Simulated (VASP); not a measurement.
# InSb3 in VASP: further runs

InSb3 is run at these levels: PBEsol+D3(BJ); tasks: single point.

All numbers are computed with VASP 6.6.1; they aren't measurements. Logs are shortened: lines on timing, memory, paths and dates and some standing lists are left out, and cuts for length are marked.

## (1) The cell of the first run

Symmetry: Cmmm, No. 65, orthorhombic system. The conventional cell has a = 9.304 Å, b = 9.304 Å, c = 4.652 Å, α = 90.00°, β = 90.00°, γ = 90.00°. Within 4.4 Å of In (site symmetry 2mm) lie 12 Sb at 3.18 to 3.40 Å and 1 In at 4.34 Å. Sb (site symmetry mmm) has 8 Sb at 3.18 to 3.29 Å and 4 In at 3.40 Å within 4.2 Å. Within 4.2 Å of Sb (site symmetry mmm) lie 4 In at 3.18 Å and 8 Sb at 3.29 to 3.40 Å. Sb (site symmetry m2m) has 9 Sb at 3.18 to 4.33 Å and 4 In at 3.29 to 3.30 Å within 4.4 Å. Sb (site symmetry 2/m) has 8 Sb at 3.29 Å and 4 In at 3.29 Å within 4.3 Å.

## (2) Single point, PBEsol+D3(BJ) (atoms displaced along a vibrational mode)

File INCAR:

```
SYSTEM = InSb3
ALGO = Normal
EDIFF = 1E-6
ENCUT = 500
GGA = PS
GGA_COMPAT = .FALSE.
ISIF = 2
ISMEAR = 0
IVDW = 12
LASPH = .TRUE.
LCHARG = .FALSE.
LREAL = .FALSE.
LWAVE = .FALSE.
NBANDS = 38
NELM = 120
PREC = Accurate
SIGMA = 0.15
```

File KPOINTS:

```
k-points
0
G
  8 6 6
  0 0 0
```

File POSCAR:

```
InSb3
1.0
   -4.6518153976      0.0000000000      0.0000000000
    0.0000000000      4.6518153976      4.6518153976
    0.0000000000      4.6518153976     -4.6518153976
In Sb
2 6
Direct
    0.0000000000     -0.0166466692      0.0166466692
    0.0000000000      0.5166466692      0.4833533308
    0.5000000000      0.2500000000      0.7500000000
    0.5000000000      0.7500000000      0.2500000000
    0.0000000000      0.4828024130     -0.0171975870
    0.0000000000      0.0171975870      0.5171975870
    0.5000000000      0.2500000000      0.2500000000
    0.5000000000      0.7500000000      0.7500000000
```

Potentials or basis: VASP PAW PBE potentials, release 64 (In_d, Sb).

Command:

```bash
$ cat potpaw_PBE.64/In_d/POTCAR potpaw_PBE.64/Sb/POTCAR > POTCAR
$ mpirun -np 1 vasp_std > vasp.out
```

OUTCAR:

```text
SYSTEM = InSb3
   EDIFF = 1E-6
   ENCUT = 500
   GGA = PS
   ISIF = 2
   ISMEAR = 0
   IVDW = 12
   LASPH = .TRUE.
   LREAL = .FALSE.
   NELM = 120
   PREC = Accurate
 IVDW          = 12

 ion  position               nearest neighbor table
   1  0.000  0.983  0.017-   4 3.18   4 3.18   8 3.29   7 3.29   7 3.29   8 3.29   6 3.29   5 3.29
                             5 3.30   6 3.30   3 3.40   3 3.40
   2  0.000  0.517  0.483-   4 3.18   4 3.18   8 3.29   7 3.29   7 3.29   8 3.29   6 3.29   5 3.29
                             5 3.30   6 3.30   3 3.40   3 3.40
   3  0.500  0.250  0.750-   5 3.18   6 3.18   5 3.18   6 3.18   7 3.29   8 3.29   7 3.29   8 3.29
                             1 3.40   2 3.40   1 3.40   2 3.40
   4  0.500  0.750  0.250-   1 3.18   2 3.18   1 3.18   2 3.18   8 3.29   7 3.29   7 3.29   8 3.29
                             5 3.40   6 3.40   5 3.40   6 3.40
   5  0.000  0.483  0.983-   3 3.18   3 3.18   8 3.29   7 3.29   7 3.29   8 3.29   1 3.29   2 3.29
                             1 3.30   2 3.30   4 3.40   4 3.40
   6  0.000  0.017  0.517-   3 3.18   3 3.18   8 3.29   7 3.29   7 3.29   8 3.29   1 3.29   2 3.29
                             2 3.30   1 3.30   4 3.40   4 3.40
   7  0.500  0.250  0.250-   3 3.29   4 3.29   3 3.29   4 3.29   1 3.29   2 3.29   1 3.29   2 3.29
                             5 3.29   6 3.29   5 3.29   6 3.29
   8  0.500  0.750  0.750-   3 3.29   4 3.29   4 3.29   3 3.29   1 3.29   2 3.29   1 3.29   2 3.29
                             5 3.29   6 3.29   5 3.29   6 3.29

  LATTYP: Found a simple tetragonal cell.
 ALAT       =     6.5786604249
 C/A-ratio  =     0.7071067812

  Lattice vectors:

 A1 = (   0.0000000000,   4.6518153976,   4.6518153976)
 A2 = (   0.0000000000,   4.6518153976,  -4.6518153976)
 A3 = (  -4.6518153976,   0.0000000000,   0.0000000000)

Analysis of symmetry for initial positions (statically):
=====================================================================
 Subroutine PRICEL returns:
 Original cell was already a primitive cell.

 Routine SETGRP: Setting up the symmetry group for a
 simple tetragonal supercell.

 Subroutine GETGRP returns: Found  8 space group operations
 (whereof  4 operations were pure point group operations)
 out of a pool of 16 trial point group operations.

The static configuration has the point symmetry C_2v.
 The point group associated with its full space group is D_2h.

Analysis of symmetry for dynamics (positions and initial velocities):
=====================================================================
 Subroutine PRICEL returns:
 Original cell was already a primitive cell.

 Routine SETGRP: Setting up the symmetry group for a
 simple tetragonal supercell.

 Subroutine GETGRP returns: Found  8 space group operations
 (whereof  4 operations were pure point group operations)
 out of a pool of 16 trial point group operations.

The dynamic configuration has the point symmetry C_2v.
 The point group associated with its full space group is D_2h.

 Subroutine INISYM returns: Found  8 space group operations
 (whereof  4 operations are pure point group operations),
 and found     1 'primitive' translations

----------------------------------------------------------------------------------------

                                     Primitive cell

  volume of cell :     201.3249

  direct lattice vectors                    reciprocal lattice vectors
    -4.651815398  0.000000000  0.000000000    -0.214969837  0.000000000  0.000000000
     0.000000000  4.651815398  4.651815398     0.000000000  0.107484919  0.107484919
     0.000000000  4.651815398 -4.651815398     0.000000000  0.107484919 -0.107484919

  length of vectors
     4.651815398  6.578660425  6.578660425     0.214969837  0.152006630  0.152006630

  position of ions in fractional coordinates (direct lattice)
     0.000000000  0.983353331  0.016646669
     0.000000000  0.516646669  0.483353331
     0.500000000  0.250000000  0.750000000
     0.500000000  0.750000000  0.250000000
     0.000000000  0.482802413  0.982802413
     0.000000000  0.017197587  0.517197587
     0.500000000  0.250000000  0.250000000
     0.500000000  0.750000000  0.750000000

  ion indices of the primitive-cell ions
   primitive index   ion index
                 1           1
                 2           2
                 3           3
                 4           4
                 5           5
                 6           6
                 7           7
                 8           8

----------------------------------------------------------------------------------------

 KPOINTS: k-points

Automatic generation of k-mesh.
 Grid dimensions read from file:
 generate k-points for:    8    6    6

 Generating k-lattice:

  Cartesian coordinates                     Fractional coordinates (reciprocal lattice)
    -0.026871230  0.000000000  0.000000000     0.125000000  0.000000000  0.000000000
     0.000000000  0.017914153  0.017914153     0.000000000  0.166666667  0.000000000
     0.000000000  0.017914153 -0.017914153     0.000000000  0.000000000  0.166666667

  Length of vectors
     0.026871230  0.025334438  0.025334438

  Shift w.r.t. Gamma in fractional coordinates (k-lattice)
     0.000000000  0.000000000  0.000000000

 Subroutine IBZKPT returns following result:
 ===========================================

 Found     65 irreducible k-points:

 Following reciprocal coordinates:
            Coordinates               Weight
  0.000000  0.000000  0.000000      1.000000
  0.125000  0.000000  0.000000      2.000000
  0.250000  0.000000  0.000000      2.000000
  0.375000  0.000000  0.000000      2.000000
  0.500000  0.000000  0.000000      1.000000
  0.000000  0.166667  0.000000      4.000000
[... 16 lines left out ...]
  0.125000  0.166667  0.166667      4.000000
  0.125000 -0.166667  0.166667      4.000000
 [... further k-points ...]
   k-points           NKPTS =     65   k-points in BZ     NKDIM =     65   number of bands    NBANDS=     38
   number of dos      NEDOS =    301   number of ions     NIONS =      8
   total plane-waves  NPLWV =  82944
   dimension x,y,z NGX =    36 NGY =   48 NGZ =   48
   dimension x,y,z NGXF=    72 NGYF=   96 NGZF=   96
   ions per type =               2   6
   NGX,Y,Z   is equivalent  to a cutoff of  12.87, 12.13, 12.13 a.u.
   NGXF,Y,Z  is equivalent  to a cutoff of  25.73, 24.26, 24.26 a.u.
 SYSTEM =  InSb3
   PREC   = accura    normal or accurate (medium, high low for compatibility)
   ISTART =      0    job   : 0-new  1-cont  2-samecut
   ICHARG =      2    charge: 1-file 2-atom 10-const
   ISPIN  =      1    spin polarized calculation?
   LNONCOLLINEAR =      F non collinear calculations
   LSORBIT =      F    spin-orbit coupling
   LASPH  =      T    aspherical Exc in radial PAW
   ENCUT  =  500.0 eV  36.75 Ry    6.06 a.u.   8.48 11.99 11.99*2*pi/ulx,y,z
   NELM   =    120;   NELMIN=  2; NELMDL= -5     # of ELM steps
   EDIFF  = 0.1E-05   stopping-criterion for ELM
   LREAL  =      F    real-space projection
   EDIFFG = 0.1E-04   stopping-criterion for IOM
   NSW    =      0    number of steps for IOM
   IBRION =     -1    ionic relax: 0-MD 1-quasi-New 2-CG
   NFREE  =      0    steps in history (QN), initial steepest desc. (CG)
   ISIF   =      2    stress and relaxation
   ISYM   =      2    0-nonsym 1-usesym 2-fastsym
   POTIM  = 0.5000    time-step for ionic-motion
   TEBEG  =    0.0;   TEEND  =   0.0 temperature during run
   PSTRESS=    0.0 pullay stress
   NELECT =      56.0000    total number of electrons
   NUPDOWN=      -1.0000    fix difference up-down
   EMIN   =  10.00;   EMAX   =-10.00  energy-range for DOS
   EFERMI =   0.00;   METHOD = LEGACY
   ISMEAR =     0;   SIGMA  =   0.15  broadening in eV -4-tet -1-fermi 0-gaus
   EFERMI_NEDOS =   21; number of points for ismear=-14 and -15
   IALGO  =     38    algorithm
   IMIX   =      4    mixing-type and parameters
     AMIX     =   0.40;   BMIX     =  1.00
     AMIX_MAG =   1.60;   BMIX_MAG =  1.00
  volume/ion in A,a.u.               =      25.17       169.83
  Fermi-wavevector in a.u.,A,eV,Ry     =   1.068657  2.019469 15.538234  1.142028
  Thomas-Fermi vector in A             =   2.204312
   LORBIT       =      0    0 simple, 1 ext, 2 COOP (PROOUT), +10 PAW based schemes
   GGA     = PS    functional components
   LHFCALC =     F    Hartree Fock is set to
   AEXX    =    0.0000 exact exchange contribution
   IVDW    =    12    specifies the selected vdW correction
   LEPSILON=     F    determine dielectric tensor
   LRPA    =     F    only Hartree local field effects (RPA)
 non-spin polarized calculation
 Gauss-broadening in eV      SIGMA  =   0.15
  energy-cutoff  :      500.00
  volume of cell :      201.32
 maximum number of plane-waves:      5138
 NGX is ok and might be reduce to    36

 number of electron      56.0000012 magnetization

 Free energy of the ion-electron system (eV)
  ---------------------------------------------------
  ext. energy  EPLUGINS =         0.00000000
  ---------------------------------------------------
  free energy    TOTEN  =       -32.04981201 eV

  energy without entropy =      -32.01245877  energy(sigma->0) =      -32.03113539

 E-fermi :   8.8959     XC(G=0): -10.6143

 val. band max:        8.8932409822   @ k =   0.0000  -0.1667   0.1667
 cond. band min:       8.9010095495   @ k =   0.1250  -0.1667   0.1667
 fundamental gap:      0.0077685674
 Fermi energy:         8.8959357873

 k-point     1 :       0.0000    0.0000    0.0000
  band No.  band energies     occupation
      1      -5.6432      2.00000
      2      -5.6108      2.00000
      3      -5.6104      2.00000
      4      -5.6027      2.00000
      5      -5.5982      2.00000
      6      -5.5883      2.00000
[... 30 lines left out ...]
     37      12.8816      0.00000
     38      13.3837      0.00000

 k-point     2 :       0.1250    0.0000    0.0000
  band No.  band energies     occupation
      1      -5.6419      2.00000
      2      -5.6113      2.00000
      3      -5.6088      2.00000
      4      -5.6049      2.00000
      5      -5.6037      2.00000
      6      -5.5862      2.00000
[... 30 lines left out ...]
     37      12.9003      0.00000
     38      13.7490      0.00000

 k-point     3 :       0.2500    0.0000    0.0000
  band No.  band energies     occupation
      1      -5.6386      2.00000
      2      -5.6236      2.00000
      3      -5.6169      2.00000
      4      -5.6061      2.00000
      5      -5.5978      2.00000
      6      -5.5926      2.00000
[... 30 lines left out ...]
     37      13.1341      0.00000
     38      14.1754      0.00000

 k-point     4 :       0.3750    0.0000    0.0000
  band No.  band energies     occupation
      1      -5.6369      2.00000
      2      -5.6354      2.00000
      3      -5.6298      2.00000
      4      -5.6031      2.00000
      5      -5.5992      2.00000
      6      -5.5983      2.00000
[... 30 lines left out ...]
     37      13.2759      0.00000
     38      13.6965      0.00000
[... 703 lines left out ...]
      4      -5.5997      2.00000
      5      -5.5987      2.00000
      6      -5.5905      2.00000
[... 30 lines left out ...]
     37      11.5260      0.00000
     38      13.7051      0.00000

 k-point    23 :       0.1250    0.1667    0.1667
  band No.  band energies     occupation
      1      -5.6325      2.00000
      2      -5.6106      2.00000
      3      -5.6059      2.00000
      4      -5.6012      2.00000
      5      -5.5991      2.00000
      6      -5.5906      2.00000
[... 30 lines left out ...]
     37      11.8823      0.00000
     38      13.7195      0.00000

 k-point    24 :       0.1250   -0.1667    0.1667
  band No.  band energies     occupation
      1      -5.6317      2.00000
      2      -5.6086      2.00000
      3      -5.6045      2.00000
      4      -5.6030      2.00000
      5      -5.6015      2.00000
      6      -5.5904      2.00000
[... 30 lines left out ...]
     37      11.8923      0.00000
     38      13.8215      0.00000

 [... further k-points ...]

------------------------ aborting loop because EDIFF is reached ----------------------------------------

 Edisp (eV)   -3.98831

 E8    (eV) :    -2.7711

  FORCE on cell =-STRESS in cart. coord.  units (eV):
  Direction    XX          YY          ZZ          XY          YZ          ZX
  --------------------------------------------------------------------------------------
  -------------------------------------------------------------------------------------
  Total       0.25026     0.06232    -0.34988     0.00000     0.00000     0.00000
  in kB       1.99158     0.49597    -2.78439     0.00000     0.00000     0.00000
  external pressure =       -0.10 kB  Pullay stress =        0.00 kB

 VOLUME and BASIS-vectors are now :
 -----------------------------------------------------------------------------
  energy-cutoff  :      500.00
  volume of cell :      201.32
      direct lattice vectors                 reciprocal lattice vectors
    -4.651815398  0.000000000  0.000000000    -0.214969837  0.000000000  0.000000000
     0.000000000  4.651815398  4.651815398     0.000000000  0.107484919  0.107484919
     0.000000000  4.651815398 -4.651815398     0.000000000  0.107484919 -0.107484919

 POSITION                                       TOTAL-FORCE (eV/Angst)
 -----------------------------------------------------------------------------------
      0.00000      4.65182      4.49694         0.000000      0.000000      0.028401
      0.00000      4.65182      0.15487         0.000000      0.000000     -0.028401
     -2.32591      4.65182     -2.32591         0.000000      0.000000      0.000000
     -2.32591      4.65182      2.32591         0.000000      0.000000      0.000000
      0.00000      6.81772     -2.32591         0.000000      0.040028      0.000000
      0.00000      2.48591     -2.32591         0.000000     -0.040028      0.000000
     -2.32591      2.32591      0.00000         0.000000      0.000000      0.000000
     -2.32591      6.97772      0.00000         0.000000     -0.000000      0.000000
 -----------------------------------------------------------------------------------
    total drift:                                0.000000      0.000000      0.000000

  FREE ENERGIE OF THE ION-ELECTRON SYSTEM (eV)
  ---------------------------------------------------
  free  energy   TOTEN  =       -36.0381187532 eV

  energy  without entropy=      -36.0007655164  energy(sigma->0) =      -36.01944213
```

It took 9.7 min on 1 thread of Oxide Virtual Turin-like, shared host; peak memory 0.49 GiB.

Results:

```
Free energy                : -36.0381 eV
Pressure                   : 0.0 GPa
Largest force              : 0.040 eV/Å
Band gap on the k mesh     : zero (bands 28 and 29 overlap by 2.07 eV)
Dispersion energy per atom : -0.499 eV
```

Forces in eV/Å, atoms in the order of the input:
```
In   0.000  0.000  0.028
In   0.000  0.000 -0.028
Sb   0.000  0.000  0.000
Sb   0.000  0.000  0.000
Sb   0.000  0.040  0.000
Sb   0.000 -0.040  0.000
Sb   0.000  0.000  0.000
Sb   0.000  0.000  0.000
```

Stress tensor (GPa, compression positive):
```
 0.20  0.00  0.00
 0.00  0.05  0.00
 0.00  0.00 -0.28
```

Caveat: the cell differs from its parent crystal (atoms displaced along a vibrational mode); the PAW data sets were made with another functional, which shifts forces and pressure a little; spin-orbit coupling is left out, which moves the levels of the heavy elements.

## (3) Single point, PBEsol+D3(BJ) (atoms displaced along several vibrational modes)

File INCAR:

```
ALGO = Normal
EDIFF = 1E-6
ENCUT = 500
GGA = PS
GGA_COMPAT = False
ISIF = 2
ISMEAR = 0
IVDW = 12
LASPH = True
LCHARG = False
LREAL = False
LWAVE = False
NBANDS = 38
NELM = 120
PREC = Accurate
SIGMA = 0.15
```

File KPOINTS:

```
k-points
0
Gamma
  8 6 6
```

File POSCAR:

```
InSb3
1.0
   -4.6518153976      0.0000000000      0.0000000000
    0.0000000000      4.6518153976      4.6518153976
    0.0000000000      4.6518153976     -4.6518153976
In Sb
2 6
Direct
    0.0000000000     -0.0166466692      0.0166466692
    0.0000000000      0.5166466692      0.4833533308
    0.5000000000      0.2373705220      0.7373705220
    0.5000000000      0.7626294780      0.2626294780
    0.0000000000      0.4828024130     -0.0171975870
    0.0000000000      0.0171975870      0.5171975870
    0.5000000000      0.2626294780      0.2373705220
    0.5000000000      0.7373705220      0.7626294780
```

Potentials or basis: VASP PAW PBE potentials, release 64 (In_d, Sb).

Command:

```bash
$ cat potpaw_PBE.64/In_d/POTCAR potpaw_PBE.64/Sb/POTCAR > POTCAR
$ mpirun -np 1 vasp_std > vasp.out
```

Wall time 8.5 min (1 thread of Oxide Virtual Turin-like, shared host); peak memory 0.49 GiB.

The run converged. Its results:

| Property | Result |
| --- | --- |
| Free energy | -36.0419 eV |
| Pressure | 0.0 GPa |
| Largest force | 0.091 eV/Å |
| Band gap on the k mesh | zero (bands 28 and 29 overlap by 2.00 eV) |
| Dispersion energy per atom | -0.499 eV |

Forces in eV/Å, atoms in the order of the input:
```
In   0.000 -0.006  0.031
In   0.000 -0.006 -0.031
Sb   0.000  0.065  0.000
Sb   0.000  0.033  0.000
Sb   0.000  0.016  0.000
Sb   0.000 -0.091  0.000
Sb   0.000 -0.005  0.009
Sb   0.000 -0.005 -0.009
```

Stress tensor (GPa, compression positive):
```
 0.29  0.00  0.00
 0.00  0.08  0.00
 0.00  0.00 -0.22
```

Levels at points of the mesh, in eV from the Fermi level:
```tsv
k point	band 26	band 27	band 28	band 29	band 30	band 31
(0.00, 0.00, 0.00)	-1.31	-1.19	-0.28	0.55	0.61	0.63
(0.50, 0.00, 0.00)	-2.33	-1.31	-1.06	2.44	2.47	2.53
(0.00, 0.50, 0.00)	-1.16	-0.72	-0.58	0.30	0.40	0.60
(0.50, 0.50, 0.00)	-1.12	-0.15	-0.10	1.03	1.32	1.79
(0.00, 0.50, 0.50)	-2.34	-1.42	-1.17	-1.04	-0.97	2.44
(0.50, 0.50, 0.50)	-1.25	-1.23	-1.19	-1.14	-1.03	-0.29
```

Caveat: the cell differs from its parent crystal (atoms displaced along several vibrational modes); the PAW data sets were made with another functional, which shifts forces and pressure a little; spin-orbit coupling is left out, which moves the levels of the heavy elements.

(Part 1 of 3 ends here.)

The gap in the log of VASP goes by the Fermi energy; the results here count the filled bands.